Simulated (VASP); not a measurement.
# ZnGe3 in VASP: a series of runs

ZnGe3 is run at these levels: PBE; tasks: single point.

All numbers are computed with VASP 6.6.1; they aren't measurements. Logs are shortened: lines on timing, memory, paths and dates and some standing lists are left out, and cuts for length are marked.

## Step 1: The cell of the first run

The structure is cubic, space group Pm-3m (No. 221). Conventional cell: a = 4.222 Å, b = 4.222 Å, c = 4.222 Å, α = 90.00°, β = 90.00°, γ = 90.00°. Ge (site symmetry 4/mmm) has 8 Ge at 2.99 Å and 4 Zn at 2.99 Å within 3.9 Å. Zn (site symmetry m-3m) has 12 Ge at 2.99 Å within 3.9 Å.

## Step 2: Single point, PBE

Input file INCAR:

```
SYSTEM = ZnGe3
PREC     = Accurate       ! precision mode
ENCUT    = 520            ! plane-wave cutoff, eV
EDIFF    = 1E-6           ! SCF threshold, eV
ISMEAR   = -1             ! smearing method
SIGMA    = 0.05           ! smearing width, eV
LREAL    = .FALSE.        ! projectors in reciprocal space
LASPH    = .TRUE.         ! aspherical terms in the spheres
NELM     = 100            ! most SCF steps
ALGO     = Normal         ! electronic algorithm
ISIF     = 2              ! what is computed and relaxed
LWAVE    = .FALSE.        ! write WAVECAR
LCHARG   = .TRUE.         ! write CHGCAR
GGA      = PE             ! functional
LELF     = .TRUE.         ! ELF
LVHAR    = .TRUE.       
NBANDS   = 35             ! bands
```

Input file KPOINTS:

```
Automatic mesh
0
G
  6 6 6
  0 0 0
```

Input file POSCAR:

```
ZnGe3
1.0
    4.2223630000      0.0000000000      0.0000000000
    0.0000000000      4.2223630000      0.0000000000
    0.0000000000      0.0000000000      4.2223630000
Ge Zn
3 1
Direct
    0.5000000000      0.5000000000      0.0000000000
    0.5000000000      0.0000000000      0.5000000000
    0.0000000000      0.5000000000      0.5000000000
    0.0000000000      0.0000000000      0.0000000000
```

Potentials or basis: VASP PAW PBE potentials, release 64 (Ge_d, Zn).

Run with:

```bash
$ cat potpaw_PBE.64/Ge_d/POTCAR potpaw_PBE.64/Zn/POTCAR > POTCAR
$ mpirun -np 1 vasp_std > vasp.out
```

OUTCAR:

```text
SYSTEM = ZnGe3
   PREC = Accurate
   ENCUT = 520
   EDIFF = 1E-6
   ISMEAR = -1
   LREAL = .FALSE.
   LASPH = .TRUE.
   NELM = 100
   ISIF = 2
   GGA = PE

 ion  position               nearest neighbor table
   1  0.500  0.500  0.000-
   2  0.500  0.000  0.500-
   3  0.000  0.500  0.500-
   4  0.000  0.000  0.000-

  LATTYP: Found a simple cubic cell.
 ALAT       =     4.2223630000

  Lattice vectors:

 A1 = (   4.2223630000,   0.0000000000,   0.0000000000)
 A2 = (   0.0000000000,   4.2223630000,   0.0000000000)
 A3 = (   0.0000000000,   0.0000000000,   4.2223630000)

Analysis of symmetry for initial positions (statically):
=====================================================================
 Subroutine PRICEL returns:
 Original cell was already a primitive cell.

 Routine SETGRP: Setting up the symmetry group for a
 simple cubic supercell.

 Subroutine GETGRP returns: Found 48 space group operations
 (whereof 48 operations were pure point group operations)
 out of a pool of 48 trial point group operations.

The static configuration has the point symmetry O_h .

Analysis of symmetry for dynamics (positions and initial velocities):
=====================================================================
 Subroutine PRICEL returns:
 Original cell was already a primitive cell.

 Routine SETGRP: Setting up the symmetry group for a
 simple cubic supercell.

 Subroutine GETGRP returns: Found 48 space group operations
 (whereof 48 operations were pure point group operations)
 out of a pool of 48 trial point group operations.

The dynamic configuration has the point symmetry O_h .

 Subroutine INISYM returns: Found 48 space group operations
 (whereof 48 operations are pure point group operations),
 and found     1 'primitive' translations

----------------------------------------------------------------------------------------

                                     Primitive cell

  volume of cell :      75.2778

  direct lattice vectors                    reciprocal lattice vectors
     4.222363000  0.000000000  0.000000000     0.236834209  0.000000000  0.000000000
     0.000000000  4.222363000  0.000000000     0.000000000  0.236834209  0.000000000
     0.000000000  0.000000000  4.222363000     0.000000000  0.000000000  0.236834209

  length of vectors
     4.222363000  4.222363000  4.222363000     0.236834209  0.236834209  0.236834209

  position of ions in fractional coordinates (direct lattice)
     0.500000000  0.500000000  0.000000000
     0.500000000  0.000000000  0.500000000
     0.000000000  0.500000000  0.500000000
     0.000000000  0.000000000  0.000000000

  ion indices of the primitive-cell ions
   primitive index   ion index
                 1           1
                 2           2
                 3           3
                 4           4

----------------------------------------------------------------------------------------

 KPOINTS: Automatic mesh

Automatic generation of k-mesh.
 Grid dimensions read from file:
 generate k-points for:    6    6    6

 Generating k-lattice:

  Cartesian coordinates                     Fractional coordinates (reciprocal lattice)
     0.039472368  0.000000000  0.000000000     0.166666667  0.000000000  0.000000000
     0.000000000  0.039472368  0.000000000     0.000000000  0.166666667  0.000000000
     0.000000000  0.000000000  0.039472368     0.000000000  0.000000000  0.166666667

  Length of vectors
     0.039472368  0.039472368  0.039472368

  Shift w.r.t. Gamma in fractional coordinates (k-lattice)
     0.000000000  0.000000000  0.000000000

 Subroutine IBZKPT returns following result:
 ===========================================

 Found     20 irreducible k-points:

 Following reciprocal coordinates:
            Coordinates               Weight
  0.000000  0.000000  0.000000      1.000000
  0.166667  0.000000  0.000000      6.000000
  0.333333  0.000000  0.000000      6.000000
  0.500000  0.000000  0.000000      3.000000
  0.166667  0.166667  0.000000     12.000000
  0.333333  0.166667  0.000000     24.000000
[... 12 lines left out ...]
  0.500000  0.500000  0.333333      6.000000
  0.500000  0.500000  0.500000      1.000000
   k-points           NKPTS =     20   k-points in BZ     NKDIM =     20   number of bands    NBANDS=     35
   number of dos      NEDOS =    301   number of ions     NIONS =      4
   total plane-waves  NPLWV =  32768
   dimension x,y,z NGX =    32 NGY =   32 NGZ =   32
   dimension x,y,z NGXF=    64 NGYF=   64 NGZF=   64
   ions per type =               3   1
   NGX,Y,Z   is equivalent  to a cutoff of  12.60, 12.60, 12.60 a.u.
   NGXF,Y,Z  is equivalent  to a cutoff of  25.20, 25.20, 25.20 a.u.
 SYSTEM =  ZnGe3
   PREC   = accura    normal or accurate (medium, high low for compatibility)
   ISTART =      0    job   : 0-new  1-cont  2-samecut
   ICHARG =      2    charge: 1-file 2-atom 10-const
   ISPIN  =      1    spin polarized calculation?
   LNONCOLLINEAR =      F non collinear calculations
   LSORBIT =      F    spin-orbit coupling
   LASPH  =      T    aspherical Exc in radial PAW
   ENCUT  =  520.0 eV  38.22 Ry    6.18 a.u.   7.85  7.85  7.85*2*pi/ulx,y,z
   NELM   =    100;   NELMIN=  2; NELMDL= -5     # of ELM steps
   EDIFF  = 0.1E-05   stopping-criterion for ELM
   LREAL  =      F    real-space projection
   EDIFFG = 0.1E-04   stopping-criterion for IOM
   NSW    =      0    number of steps for IOM
   IBRION =     -1    ionic relax: 0-MD 1-quasi-New 2-CG
   NFREE  =      0    steps in history (QN), initial steepest desc. (CG)
   ISIF   =      2    stress and relaxation
   ISYM   =      2    0-nonsym 1-usesym 2-fastsym
   POTIM  = 0.5000    time-step for ionic-motion
   TEBEG  =    0.0;   TEEND  =   0.0 temperature during run
   PSTRESS=    0.0 pullay stress
   NELECT =      54.0000    total number of electrons
   NUPDOWN=      -1.0000    fix difference up-down
   EMIN   =  10.00;   EMAX   =-10.00  energy-range for DOS
   EFERMI =   0.00;   METHOD = LEGACY
   ISMEAR =    -1;   SIGMA  =   0.05  broadening in eV -4-tet -1-fermi 0-gaus
   EFERMI_NEDOS =   21; number of points for ismear=-14 and -15
   IALGO  =     38    algorithm
   IMIX   =      4    mixing-type and parameters
     AMIX     =   0.40;   BMIX     =  1.00
     AMIX_MAG =   1.60;   BMIX_MAG =  1.00
  volume/ion in A,a.u.               =      18.82       127.00
  Fermi-wavevector in a.u.,A,eV,Ry     =   1.465493  2.769381 29.220834  2.147671
  Thomas-Fermi vector in A             =   2.581344
   LORBIT       =      0    0 simple, 1 ext, 2 COOP (PROOUT), +10 PAW based schemes
   GGA     = PE    functional components
   LHFCALC =     F    Hartree Fock is set to
   AEXX    =    0.0000 exact exchange contribution
   IVDW    =     0    specifies the selected vdW correction
   LEPSILON=     F    determine dielectric tensor
   LRPA    =     F    only Hartree local field effects (RPA)
 non-spin polarized calculation
  energy-cutoff  :      520.00
  volume of cell :       75.28
 maximum number of plane-waves:      2048
 NGX is ok and might be reduce to    32
   NGX = 15   NGY = 15   NGZ = 15

 number of electron      54.0000058 magnetization

 Free energy of the ion-electron system (eV)
  ---------------------------------------------------
  ext. energy  EPLUGINS =         0.00000000
  ---------------------------------------------------
  free energy    TOTEN  =       -13.51397219 eV

  energy without entropy =      -13.49087748  energy(sigma->0) =      -13.50242484

 E-fermi :   5.7247     XC(G=0): -11.1108

 val. band max:        5.6907655523   @ k =   0.3333   0.1667   0.1667
 cond. band min:       5.7528698744   @ k =   0.1667   0.1667   0.1667
 fundamental gap:      0.0621043221
 Fermi energy:         5.7247438395

 k-point     1 :       0.0000    0.0000    0.0000
  band No.  band energies     occupation
      1     -19.2169      2.00000
      2     -19.2169      2.00000
      3     -19.2169      2.00000
      4     -19.2050      2.00000
      5     -19.1695      2.00000
      6     -19.1695      2.00000
[... 27 lines left out ...]
     34      12.9090      0.00000
     35      12.9104      0.00000

 k-point     2 :       0.1667    0.0000    0.0000
  band No.  band energies     occupation
      1     -19.2156      2.00000
      2     -19.2080      2.00000
      3     -19.2080      2.00000
      4     -19.1992      2.00000
      5     -19.1688      2.00000
      6     -19.1644      2.00000
[... 27 lines left out ...]
     34      13.3225      0.00000
     35      13.3342      0.00000

 k-point     3 :       0.3333    0.0000    0.0000
  band No.  band energies     occupation
      1     -19.2128      2.00000
      2     -19.1849      2.00000
      3     -19.1837      2.00000
      4     -19.1837      2.00000
      5     -19.1668      2.00000
      6     -19.1515      2.00000
[... 27 lines left out ...]
     34      13.5266      0.00000
     35      13.6630      0.00000

 k-point     4 :       0.5000    0.0000    0.0000
  band No.  band energies     occupation
      1     -19.2114      2.00000
      2     -19.1754      2.00000
      3     -19.1643      2.00000
      4     -19.1570      2.00000
      5     -19.1570      2.00000
      6     -19.1440      2.00000
[... 27 lines left out ...]
     34      11.3208      0.00000
     35      12.7499      0.00000

 k-point     5 :       0.1667    0.1667    0.0000
  band No.  band energies     occupation
      1     -19.2091      2.00000
      2     -19.2044      2.00000
      3     -19.2033      2.00000
      4     -19.1922      2.00000
      5     -19.1661      2.00000
      6     -19.1607      2.00000
[... 486 lines left out ...]
 k-point    18 :       0.5000    0.3333    0.3333
  band No.  band energies     occupation
      1     -19.1849      2.00000
      2     -19.1769      2.00000
      3     -19.1766      2.00000
      4     -19.1740      2.00000
      5     -19.1724      2.00000
      6     -19.1704      2.00000
[... 27 lines left out ...]
     34      13.7953      0.00000
     35      14.1240      0.00000

 k-point    19 :       0.5000    0.5000    0.3333
  band No.  band energies     occupation
      1     -19.1802      2.00000
      2     -19.1802      2.00000
      3     -19.1787      2.00000
      4     -19.1751      2.00000
      5     -19.1740      2.00000
      6     -19.1740      2.00000
[... 27 lines left out ...]
     34      14.3674      0.00000
     35      15.2967      0.00000

 k-point    20 :       0.5000    0.5000    0.5000
  band No.  band energies     occupation
      1     -19.1821      2.00000
      2     -19.1821      2.00000
      3     -19.1821      2.00000
      4     -19.1788      2.00000
      5     -19.1773      2.00000
      6     -19.1773      2.00000
[... 27 lines left out ...]
     34      16.1219      0.00000
     35      16.1219      0.00000

------------------------ aborting loop because EDIFF is reached ----------------------------------------

  FORCE on cell =-STRESS in cart. coord.  units (eV):
  Direction    XX          YY          ZZ          XY          YZ          ZX
  --------------------------------------------------------------------------------------
  -------------------------------------------------------------------------------------
  Total       -0.0770602     -0.0770602     -0.0770602      0.0000000      0.0000000     -0.0000000
  in kB       -1.6401130     -1.6401130     -1.6401130      0.0000000      0.0000000     -0.0000000
  external PRESSURE =      -1.6401130 kB  Pullay stress =       0.0000000 kB

 VOLUME and BASIS-vectors are now :
 -----------------------------------------------------------------------------
  energy-cutoff  :      520.00
  volume of cell :       75.28
      direct lattice vectors                 reciprocal lattice vectors
     4.222363000  0.000000000  0.000000000     0.236834209  0.000000000  0.000000000
     0.000000000  4.222363000  0.000000000     0.000000000  0.236834209  0.000000000
     0.000000000  0.000000000  4.222363000     0.000000000  0.000000000  0.236834209

 POSITION                                       TOTAL-FORCE (eV/Angst)
 -----------------------------------------------------------------------------------
      2.11118      2.11118      0.00000         0.000000      0.000000      0.000000
      2.11118      0.00000      2.11118         0.000000      0.000000      0.000000
      0.00000      2.11118      2.11118         0.000000      0.000000      0.000000
      0.00000      0.00000      0.00000         0.000000      0.000000      0.000000
 -----------------------------------------------------------------------------------
    total drift:                                0.000000     -0.000000     -0.000000

  FREE ENERGIE OF THE ION-ELECTRON SYSTEM (eV)
  ---------------------------------------------------
  free  energy   TOTEN  =       -13.5139721935 eV

  energy  without entropy=      -13.4908774836  energy(sigma->0) =      -13.50242484
```

It took 19 s on 1 thread of Intel Xeon 8481C, shared host; peak memory 0.2 GiB.

Results:

```yaml
Free_energy: -13.5140 eV
Pressure: -0.2 GPa
Band_gap_on_the_k_mesh: zero (bands 27 and 28 overlap by 3.53 eV)
```

(Continued in part 2 of 2.)

The gap in the log of VASP goes by the Fermi energy; the results here count the filled bands.